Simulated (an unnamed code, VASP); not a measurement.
# Two plane-wave programs on SnSe2

```
CELL_PARAMETERS angstrom
0.00000 3.40686 3.40686
3.40686 0.00000 3.40686
3.40686 3.40686 0.00000
ATOMIC_POSITIONS crystal
Sn 0.00000 0.00000 0.00000
Se 0.25000 0.25000 0.25000
Se 0.75000 0.75000 0.75000
```

Alike in both runs: task single point; functional PBE; k mesh 4 × 4 × 4; occupations fermi-dirac, width 0.02 eV; no spin polarisation.

|  | VASP | unnamed code |
| --- | --- | --- |
| version | VASP 6.6.1 | unnamed code |
| potentials or method | VASP PAW PBE potentials, release 64 (Sn_d, Se) | plane waves |
| plane-wave cutoff (eV) | 520 | 420 |
| valence electrons in the cell | 26 | 46 |

```tsv
	VASP	unnamed code	unnamed code less VASP
pressure (GPa)	1.7	1.6	-0.03
```

The functional is the same, so the differences come from potentials, cutoffs and numerics. VASP's potentials hold 26 valence electrons a cell and the unnamed code's 46, so a difference there can come from the potentials and not from the codes.

The k mesh is coarse, so the values compare programs but aren't converged.

Cost of the runs:

|  | VASP | unnamed code |
| --- | --- | --- |
| wall time | not given | 7 s |
| run on | 1 core | 4 threads |
| processor | AMD EPYC 7R13 (Zen 3) | Intel Xeon at 2.5 GHz (Skylake/Cascade Lake) |
| launch command | `mpirun -np 1 vasp_std > vasp.out` | `dft run input.yaml --threads 4 --pin off --max-ram 3686MiB --backend cpu --events-out ev --progress --plain --runs-dir out` |

Each run was timed once on a host shared with other jobs, which can slow it. A run may also have computed things that aren't shown. The unnamed code was a development build.
